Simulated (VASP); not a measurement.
# TiTe (Pm-3m) in VASP: settings compared

TiTe is run at these levels: LDA, PBEsol; tasks: single point, relaxation of cell and atoms.

Everything below comes from runs of VASP 6.6.1. Logs are shortened: lines on timing, memory, paths and dates and some standing lists are left out, and cuts for length are marked.

## 1. The cell of the first run

The structure is cubic, space group Pm-3m (No. 221). The conventional cell has a = 3.631 Å, b = 3.631 Å, c = 3.631 Å, α = 90.00°, β = 90.00°, γ = 90.00°. Ti (site symmetry m-3m) has 8 Te at 3.14 Å and 6 Ti at 3.63 Å within 4.1 Å. Te (site symmetry m-3m) has 8 Ti at 3.14 Å and 6 Te at 3.63 Å within 4.1 Å.

## 2. Single point, LDA

Contents of INCAR:

```
SYSTEM = TiTe
ALGO = Normal
EDIFF = 1E-6
ENCUT = 500
GGA = CA
GGA_COMPAT = .FALSE.
ISIF = 2
ISMEAR = -1
LASPH = .TRUE.
LCHARG = .TRUE.
LELF = .TRUE.
LREAL = .FALSE.
LVHAR = .TRUE.
LWAVE = .FALSE.
NBANDS = 16
NELM = 120
PREC = Accurate
SIGMA = 0.05
```

Contents of KPOINTS:

```
k-points
0
G
  7 7 7
  0 0 0
```

Contents of POSCAR:

```
TiTe
1.0
    3.6310931200      0.0000000000      0.0000000000
    0.0000000000      3.6310931200      0.0000000000
    0.0000000000      0.0000000000      3.6310931200
Ti Te
1 1
Direct
    0.0000000000      0.0000000000      0.0000000000
    0.5000000000      0.5000000000      0.5000000000
```

Potentials or basis: VASP PAW LDA potentials, release 64 (Ti_sv, Te).

Launch:

```console
$ cat potpaw_LDA.64/Ti_sv/POTCAR potpaw_LDA.64/Te/POTCAR > POTCAR
$ mpirun -np 1 vasp_std > vasp.out
```

OUTCAR:

```text
SYSTEM = TiTe
   EDIFF = 1E-6
   ENCUT = 500
   GGA = CA
   ISIF = 2
   ISMEAR = -1
   LASPH = .TRUE.
   LREAL = .FALSE.
   NELM = 120
   PREC = Accurate

 ion  position               nearest neighbor table
   1  0.000  0.000  0.000-   2 3.14   2 3.14   2 3.14   2 3.14   2 3.14   2 3.14   2 3.14   2 3.14

   2  0.500  0.500  0.500-   1 3.14   1 3.14   1 3.14   1 3.14   1 3.14   1 3.14   1 3.14   1 3.14

  LATTYP: Found a simple cubic cell.
 ALAT       =     3.6310931200

  Lattice vectors:

 A1 = (   3.6310931200,   0.0000000000,   0.0000000000)
 A2 = (   0.0000000000,   3.6310931200,   0.0000000000)
 A3 = (   0.0000000000,   0.0000000000,   3.6310931200)

Analysis of symmetry for initial positions (statically):
=====================================================================
 Subroutine PRICEL returns:
 Original cell was already a primitive cell.

 Routine SETGRP: Setting up the symmetry group for a
 simple cubic supercell.

 Subroutine GETGRP returns: Found 48 space group operations
 (whereof 48 operations were pure point group operations)
 out of a pool of 48 trial point group operations.

The static configuration has the point symmetry O_h .

Analysis of symmetry for dynamics (positions and initial velocities):
=====================================================================
 Subroutine PRICEL returns:
 Original cell was already a primitive cell.

 Routine SETGRP: Setting up the symmetry group for a
 simple cubic supercell.

 Subroutine GETGRP returns: Found 48 space group operations
 (whereof 48 operations were pure point group operations)
 out of a pool of 48 trial point group operations.

The dynamic configuration has the point symmetry O_h .

 Subroutine INISYM returns: Found 48 space group operations
 (whereof 48 operations are pure point group operations),
 and found     1 'primitive' translations

----------------------------------------------------------------------------------------

                                     Primitive cell

  volume of cell :      47.8754

  direct lattice vectors                    reciprocal lattice vectors
     3.631093120  0.000000000  0.000000000     0.275399161  0.000000000  0.000000000
     0.000000000  3.631093120  0.000000000     0.000000000  0.275399161  0.000000000
     0.000000000  0.000000000  3.631093120     0.000000000  0.000000000  0.275399161

  length of vectors
     3.631093120  3.631093120  3.631093120     0.275399161  0.275399161  0.275399161

  position of ions in fractional coordinates (direct lattice)
     0.000000000  0.000000000  0.000000000
     0.500000000  0.500000000  0.500000000

  ion indices of the primitive-cell ions
   primitive index   ion index
                 1           1
                 2           2

----------------------------------------------------------------------------------------

 KPOINTS: k-points

Automatic generation of k-mesh.
 Grid dimensions read from file:
 generate k-points for:    7    7    7

 Generating k-lattice:

  Cartesian coordinates                     Fractional coordinates (reciprocal lattice)
     0.039342737  0.000000000  0.000000000     0.142857143  0.000000000  0.000000000
     0.000000000  0.039342737  0.000000000     0.000000000  0.142857143  0.000000000
     0.000000000  0.000000000  0.039342737     0.000000000  0.000000000  0.142857143

  Length of vectors
     0.039342737  0.039342737  0.039342737

  Shift w.r.t. Gamma in fractional coordinates (k-lattice)
     0.000000000  0.000000000  0.000000000

 Subroutine IBZKPT returns following result:
 ===========================================

 Found     20 irreducible k-points:

 Following reciprocal coordinates:
            Coordinates               Weight
  0.000000  0.000000  0.000000      1.000000
  0.142857  0.000000  0.000000      6.000000
  0.285714  0.000000  0.000000      6.000000
  0.428571  0.000000  0.000000      6.000000
  0.142857  0.142857  0.000000     12.000000
  0.285714  0.142857  0.000000     24.000000
[... 12 lines left out ...]
  0.428571  0.428571  0.285714     24.000000
  0.428571  0.428571  0.428571      8.000000
   k-points           NKPTS =     20   k-points in BZ     NKDIM =     20   number of bands    NBANDS=     16
   number of dos      NEDOS =    301   number of ions     NIONS =      2
   total plane-waves  NPLWV =  21952
   dimension x,y,z NGX =    28 NGY =   28 NGZ =   28
   dimension x,y,z NGXF=    56 NGYF=   56 NGZF=   56
   ions per type =               1   1
   NGX,Y,Z   is equivalent  to a cutoff of  12.82, 12.82, 12.82 a.u.
   NGXF,Y,Z  is equivalent  to a cutoff of  25.64, 25.64, 25.64 a.u.
 SYSTEM =  TiTe
   PREC   = accura    normal or accurate (medium, high low for compatibility)
   ISTART =      0    job   : 0-new  1-cont  2-samecut
   ICHARG =      2    charge: 1-file 2-atom 10-const
   ISPIN  =      1    spin polarized calculation?
   LNONCOLLINEAR =      F non collinear calculations
   LSORBIT =      F    spin-orbit coupling
   LASPH  =      T    aspherical Exc in radial PAW
   ENCUT  =  500.0 eV  36.75 Ry    6.06 a.u.   6.62  6.62  6.62*2*pi/ulx,y,z
   NELM   =    120;   NELMIN=  2; NELMDL= -5     # of ELM steps
   EDIFF  = 0.1E-05   stopping-criterion for ELM
   LREAL  =      F    real-space projection
   EDIFFG = 0.1E-04   stopping-criterion for IOM
   NSW    =      0    number of steps for IOM
   IBRION =     -1    ionic relax: 0-MD 1-quasi-New 2-CG
   NFREE  =      0    steps in history (QN), initial steepest desc. (CG)
   ISIF   =      2    stress and relaxation
   ISYM   =      2    0-nonsym 1-usesym 2-fastsym
   POTIM  = 0.5000    time-step for ionic-motion
   TEBEG  =    0.0;   TEEND  =   0.0 temperature during run
   PSTRESS=    0.0 pullay stress
   NELECT =      18.0000    total number of electrons
   NUPDOWN=      -1.0000    fix difference up-down
   EMIN   =  10.00;   EMAX   =-10.00  energy-range for DOS
   EFERMI =   0.00;   METHOD = LEGACY
   ISMEAR =    -1;   SIGMA  =   0.05  broadening in eV -4-tet -1-fermi 0-gaus
   EFERMI_NEDOS =   21; number of points for ismear=-14 and -15
   IALGO  =     38    algorithm
   IMIX   =      4    mixing-type and parameters
     AMIX     =   0.40;   BMIX     =  1.00
     AMIX_MAG =   1.60;   BMIX_MAG =  1.00
  volume/ion in A,a.u.               =      23.94       161.54
  Fermi-wavevector in a.u.,A,eV,Ry     =   1.181576  2.232855 18.995387  1.396122
  Thomas-Fermi vector in A             =   2.317847
   LORBIT       =      0    0 simple, 1 ext, 2 COOP (PROOUT), +10 PAW based schemes
   GGA     = CA    functional components
   LHFCALC =     F    Hartree Fock is set to
   AEXX    =    0.0000 exact exchange contribution
   IVDW    =     0    specifies the selected vdW correction
   LEPSILON=     F    determine dielectric tensor
   LRPA    =     F    only Hartree local field effects (RPA)
 non-spin polarized calculation
  energy-cutoff  :      500.00
  volume of cell :       47.88
 maximum number of plane-waves:      1235
 NGX is ok and might be reduce to    28
   NGX = 13   NGY = 13   NGZ = 13

 number of electron      17.9999999 magnetization

 Free energy of the ion-electron system (eV)
  ---------------------------------------------------
  ext. energy  EPLUGINS =         0.00000000
  ---------------------------------------------------
  free energy    TOTEN  =       -12.79017790 eV

  energy without entropy =      -12.77420448  energy(sigma->0) =      -12.78219119

 E-fermi :   7.9820     XC(G=0): -10.6413

 val. band max:        7.9432182785   @ k =   0.4286   0.2857   0.2857
 cond. band min:       8.0089037348   @ k =   0.4286   0.2857   0.2857
 fundamental gap:      0.0656854563
 Fermi energy:         7.9820217236

 k-point     1 :       0.0000    0.0000    0.0000
  band No.  band energies     occupation
      1     -48.9545      2.00000
      2     -25.5667      2.00000
      3     -25.5667      2.00000
      4     -25.5667      2.00000
      5      -5.0194      2.00000
      6       6.8917      2.00000
[... 8 lines left out ...]
     15      14.3820      0.00000
     16      14.3820      0.00000

 k-point     2 :       0.1429    0.0000    0.0000
  band No.  band energies     occupation
      1     -48.9540      2.00000
      2     -25.5742      2.00000
      3     -25.5660      2.00000
      4     -25.5660      2.00000
      5      -4.8545      2.00000
      6       5.0612      2.00000
[... 8 lines left out ...]
     15      14.2072      0.00000
     16      15.1090      0.00000

 k-point     3 :       0.2857    0.0000    0.0000
  band No.  band energies     occupation
      1     -48.9530      2.00000
      2     -25.5910      2.00000
      3     -25.5644      2.00000
      4     -25.5644      2.00000
      5      -4.4240      2.00000
      6       3.0860      2.00000
[... 8 lines left out ...]
     15      13.7760      0.00000
     16      16.2295      0.00000

 k-point     4 :       0.4286    0.0000    0.0000
  band No.  band energies     occupation
      1     -48.9522      2.00000
      2     -25.6045      2.00000
      3     -25.5631      2.00000
      4     -25.5631      2.00000
      5      -3.9846      2.00000
      6       1.8124      2.00000
[... 8 lines left out ...]
     15      13.3943      0.00000
     16      14.8191      0.00000
[... 248 lines left out ...]
 k-point    18 :       0.4286    0.2857    0.2857
  band No.  band energies     occupation
      1     -48.9493      2.00000
      2     -25.5982      2.00000
      3     -25.5844      2.00000
      4     -25.5834      2.00000
      5      -3.0645      2.00000
      6       3.0903      2.00000
[... 8 lines left out ...]
     15      12.1375      0.00000
     16      13.3717      0.00000

 k-point    19 :       0.4286    0.4286    0.2857
  band No.  band energies     occupation
      1     -48.9485      2.00000
      2     -25.5966      2.00000
      3     -25.5964      2.00000
      4     -25.5825      2.00000
      5      -2.7200      2.00000
      6       3.4074      2.00000
[... 8 lines left out ...]
     15      12.2521      0.00000
     16      12.5323      0.00000

 k-point    20 :       0.4286    0.4286    0.4286
  band No.  band energies     occupation
      1     -48.9478      2.00000
      2     -25.5950      2.00000
      3     -25.5947      2.00000
      4     -25.5947      2.00000
      5      -2.3317      2.00000
      6       3.4654      2.00000
[... 8 lines left out ...]
     15      10.9781      0.00000
     16      11.1272      0.00000

------------------------ aborting loop because EDIFF is reached ----------------------------------------

  FORCE on cell =-STRESS in cart. coord.  units (eV):
  Direction    XX          YY          ZZ          XY          YZ          ZX
  --------------------------------------------------------------------------------------
  -------------------------------------------------------------------------------------
  Total       -4.8005153     -4.8005153     -4.8005153      0.0000000      0.0000000      0.0000000
  in kB     -160.6520528   -160.6520528   -160.6520528      0.0000000      0.0000000      0.0000000
  external PRESSURE =    -160.6520528 kB  Pullay stress =       0.0000000 kB

 VOLUME and BASIS-vectors are now :
 -----------------------------------------------------------------------------
  energy-cutoff  :      500.00
  volume of cell :       47.88
      direct lattice vectors                 reciprocal lattice vectors
     3.631093120  0.000000000  0.000000000     0.275399161  0.000000000  0.000000000
     0.000000000  3.631093120  0.000000000     0.000000000  0.275399161  0.000000000
     0.000000000  0.000000000  3.631093120     0.000000000  0.000000000  0.275399161

 POSITION                                       TOTAL-FORCE (eV/Angst)
 -----------------------------------------------------------------------------------
      0.00000      0.00000      0.00000         0.000000      0.000000      0.000000
      1.81555      1.81555      1.81555         0.000000      0.000000      0.000000
 -----------------------------------------------------------------------------------
    total drift:                               -0.000000      0.000000     -0.000000

  FREE ENERGIE OF THE ION-ELECTRON SYSTEM (eV)
  ---------------------------------------------------
  free  energy   TOTEN  =       -12.7901778980 eV

  energy  without entropy=      -12.7742044829  energy(sigma->0) =      -12.78219119
```

Run time: 9.2 s. Hardware: 1 thread of Intel Xeon 8481C, shared host; peak memory 0.14 GiB.

What came out:

```yaml
Free_energy: -12.7902 eV
Pressure: -16.1 GPa
Band_gap_on_the_k_mesh: zero (bands 9 and 10 overlap by 1.74 eV)
```

Caveat: the cell stands under tension; spin-orbit coupling is left out, which moves the levels of the heavy elements.

## 3. Relaxation of cell and atoms, PBEsol, target pressure 20 GPa, at which the enthalpy is minimised

Contents of INCAR:

```
SYSTEM = TiTe
PREC = Accurate ; ENCUT = 500
EDIFF = 1E-7 ; ISMEAR = -1
SIGMA = 0.05 ; LREAL = .False.
LASPH = .True. ; NELM = 120
ALGO = Normal ; ISIF = 3
LWAVE = .False. ; LCHARG = .False.
GGA = PS ; IBRION = 2
NSW = 60 ; EDIFFG = -0.01
PSTRESS = 200.0 ; GGA_COMPAT = .False.
NELMIN = 4
```

Contents of KPOINTS:

```
Automatic mesh
0
Gamma
  7 7 7
  0 0 0
```

POSCAR is that of step 2.

Potentials or basis: VASP PAW PBE potentials, release 64 (Ti_sv, Te).

Launch:

```console
$ cat potpaw_PBE.64/Ti_sv/POTCAR potpaw_PBE.64/Te/POTCAR > POTCAR
$ mpirun -np 1 vasp_std > vasp.out
```

Run time: 1.8 min. Hardware: 1 thread of Intel Xeon 8481C, shared host; peak memory 0.18 GiB.

The run converged. Its results:

| Item | Value |
| --- | --- |
| Free energy | -12.6353 eV |
| Relaxed volume | 16.80 Å³/atom |
| Relaxed cell | a = 3.227 Å, b = 3.227 Å, c = 3.227 Å, α = 90.00°, β = 90.00°, γ = 90.00° |
| Space group after relaxing (to 0.1 Å) | Pm-3m (No. 221) |
| Energy change on relaxing (the run minimises the enthalpy) | -113.1 meV/atom |
| Ionic steps | 17 |
| Pressure after relaxing | 20.1 GPa |
| Band gap on the k mesh | zero (bands 9 and 10 overlap by 1.63 eV) |

The path:
```tsv
step	energy change (eV)	largest force (eV/Å)	pressure (GPa)	volume (Å³)
1	0.0000	0.0000	-14.20	47.88
2	7.9950	0.0000	260.52	20.48
3	-0.3917	0.0000	11.59	35.30
4	-0.3060	0.0000	16.27	34.31
5	-0.2245	0.0000	20.11	33.60
6	-0.2552	0.0000	18.77	33.85
7	-0.2535	0.0000	18.81	33.83
8	-0.2484	0.0000	19.04	33.79
9	-0.2483	0.0000	19.04	33.79
10	-0.2481	0.0000	19.05	33.79
11	-0.2475	0.0000	19.06	33.78
12	-0.2465	0.0000	19.13	33.78
13	-0.2443	0.0000	19.23	33.76
14	-0.2400	0.0000	19.43	33.72
15	-0.2312	0.0000	19.78	33.65
16	-0.2130	0.0000	20.60	33.51
17	-0.2263	0.0000	20.06	33.61
```

Final structure:
```
CELL_PARAMETERS angstrom
3.22718 0.00000 0.00000
0.00000 3.22718 0.00000
0.00000 0.00000 3.22718
ATOMIC_POSITIONS crystal
Ti 0.00000 0.00000 0.00000
Te 0.50000 0.50000 0.50000
```

Levels at points of the mesh, in eV from the Fermi level:
```
           k point  band 6  band 7  band 8  band 9  band 10  band 11  band 12  band 13
(0.00, 0.00, 0.00)   -1.92   -1.92   -0.70   -0.70    -0.70     1.48     1.48     1.48
```

Caveat: the cell is relaxed towards a set pressure, so the run minimises the enthalpy, not the energy; the volume moved by over 15 % at a fixed basis, so the end points are rough; the PAW data sets were made with another functional, which shifts forces and pressure a little; spin-orbit coupling is left out, which moves the levels of the heavy elements.

The gap in the log of VASP goes by the Fermi energy; the results here count the filled bands.